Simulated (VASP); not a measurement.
A run of VASP 6.6.1 is set up as follows.

Contents of INCAR:

```
PREC = Accurate
ENCUT = 400
EDIFF = 1E-6
ISMEAR = 0
SIGMA = 0.04
LREAL = False
LASPH = True
NELM = 120
ALGO = Normal
ISIF = 2
LWAVE = False
LCHARG = False
LDIPOL = True
IDIPOL = 3
DIPOL = 0.5 0.5 0.371
GGA = PS
NBANDS = 20
GGA_COMPAT = False
NELMDL = -8
```

KPOINTS

```
Automatic mesh
0
Gamma
  12 12 1
```

File POSCAR:

```
WSe2
1.0
    3.2676534584      0.0000000000      0.0000000000
   -1.6338267292      2.8298709058      0.0000000000
    0.0000000000      0.0000000000     24.7600000000
Se W
2 1
Direct
    0.6666666667      0.3333333333      0.3029089943
    0.6666666667      0.3333333333      0.4382760742
    0.3333333333      0.6666666667      0.3706028441
```

Potentials or basis: VASP PAW PBE potentials, release 64 (Se, W_sv).

The run is started by

```sh
$ cat potpaw_PBE.64/Se/POTCAR potpaw_PBE.64/W_sv/POTCAR > POTCAR
$ mpirun -np 1 vasp_std > vasp.out
```

Task: What does it give for the largest force?

Result: 0.027 eV/Å.

Task: Estimate the band gap on the k mesh.

Result: 1.68 eV (least direct gap 1.70 eV).

Forces on the atoms (eV/Å):
```
Se   0.000  0.000 -0.019
Se   0.000  0.000  0.027
W    0.000  0.000 -0.008
```

Caveat: the PAW data sets were made with another functional, which shifts forces and pressure a little; spin-orbit coupling is left out, which moves the levels of the heavy elements.

Timing: the PBEsol single point behind this (3 atoms in its input) took 62 s of wall time on one MPI rank of Intel Xeon (Emerald Rapids). The host was shared with other jobs.
